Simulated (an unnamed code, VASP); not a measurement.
## One calculation of SrFeO3, two programs

The input POSCAR:

```
SrFeO3
1.0
    3.9076040000      0.0000000000      0.0000000000
    0.0000000000      3.9076040000      0.0000000000
    0.0000000000      0.0000000000      3.9076040000
Fe O Sr
1 3 1
Direct
    0.5000000000      0.5000000000      0.5000000000
    0.5000000000      0.5000000000      0.0000000000
    0.0000000000      0.5000000000      0.5000000000
    0.5000000000      0.0000000000      0.5000000000
    0.0000000000      0.0000000000      0.0000000000
```

Contents of INCAR.step1:

```
  PREC = Accurate
  ENCUT = 660
  ISMEAR = -1
  SIGMA = 0.1
  LREAL = F
  LASPH = T
  NELM = 120
  GGA = PE
  ALGO = Normal
  EDIFF = 1E-5
  LWAVE = T
  LCHARG = F
  GGA_COMPAT = F
  IBRION = 2
  ISIF = 3
  EDIFFG = -0.005
  NELMIN = 4
  NSW = 100
```

INCAR.step2

```
  PREC = Accurate
  ENCUT = 660
  EDIFF = 1E-7
  ISMEAR = -1
  SIGMA = 0.1
  LREAL = F
  LASPH = T
  NELM = 120
  ALGO = Normal
  ISIF = 3
  LWAVE = F
  LCHARG = F
  METAGGA = R2SCAN
  LMIXTAU = T
  IBRION = 2
  NSW = 60
  EDIFFG = -0.01
  ISTART = 1
  GGA_COMPAT = F
  NELMIN = 4
```

KPOINTS

```
Automatic mesh
0
Gamma
  5 5 5
```

Input for the unnamed code:

```yaml
crystal:
  lattice:
    - [3.907604, 0.0, 0.0]
    - [0.0, 3.907604, 0.0]
    - [0.0, 0.0, 3.907604]
  atoms:
    - { symbol: Fe, position: [0.5, 0.5, 0.5] }
    - { symbol: O, position: [0.5, 0.5, 0.0] }
    - { symbol: O, position: [0.0, 0.5, 0.5] }
    - { symbol: O, position: [0.5, 0.0, 0.5] }
    - { symbol: Sr, position: [0.0, 0.0, 0.0] }
  symmetry: { tolerance: 0.0003 }
kpoints:
  mp_grid: { grid: [5, 5, 5], shift: [0, 0, 0] }
magnetization:
  spin_polarized: false
scf:
  occupations: { method: fermi_dirac }
hamiltonian:
  pseudopotentials: { kind: paw }
  xc: r2scan
basis:
  ecutwfc: 500
output:
  forces: true
  stress: true
  eigenvalues: true
  write_density: true
  write_potential: true
  elf: true
  volumetric_format: npy
relax:
  max_steps: 40
  cell: {}
```

Alike in both runs: task relaxation of cell and atoms; functional r2SCAN; k mesh 5 × 5 × 5; no spin polarisation.

|  | VASP | unnamed code |
| --- | --- | --- |
| version | VASP 6.6.1 | unnamed code |
| potentials or method | VASP PAW PBE potentials, release 64 (Fe, O, Sr_sv) | PAW plane waves |
| plane-wave cutoff (eV) | 660 | 500 |
| occupations | fermi-dirac, width 0.1 eV | fermi-dirac |
| valence electrons in the cell | 36 | 44 |

```csv
,VASP,unnamed code,unnamed code less VASP
"gap on the k mesh at the Fermi level, each at its own relaxed structure (eV)",none,none,-
relaxed volume (Å³/atom),10.72,10.62,-0.091
relaxed length of the cell vector where the two differ most in proportion (Å),3.770,3.759,-0.0108
```

VASP's potentials were made for PBE, not for r2SCAN. A gap of «none» marks a metal or a gap that the smearing closes. VASP's potentials hold 36 valence electrons a cell and the unnamed code's 44, so a difference there can come from the potentials and not from the codes.

Run times:

|  | unnamed code | VASP |
| --- | --- | --- |
| wall time | 20 s | not given |
| run on | 1 thread | 1 core |
| processor | Intel Xeon 6975P-C (Granite Rapids) | Intel Xeon 8481C |
| launch command | `dft run input.yaml --threads 1 --pin off --max-ram 2560MiB --backend cpu --events-out ev --progress --plain --runs-dir out` | `mpirun -np 1 vasp_std > vasp.out` |

Each run was timed once on a host shared with other jobs, which can slow it. The unnamed code's time covers its whole relaxation, of 6 steps. The unnamed code was a development build.
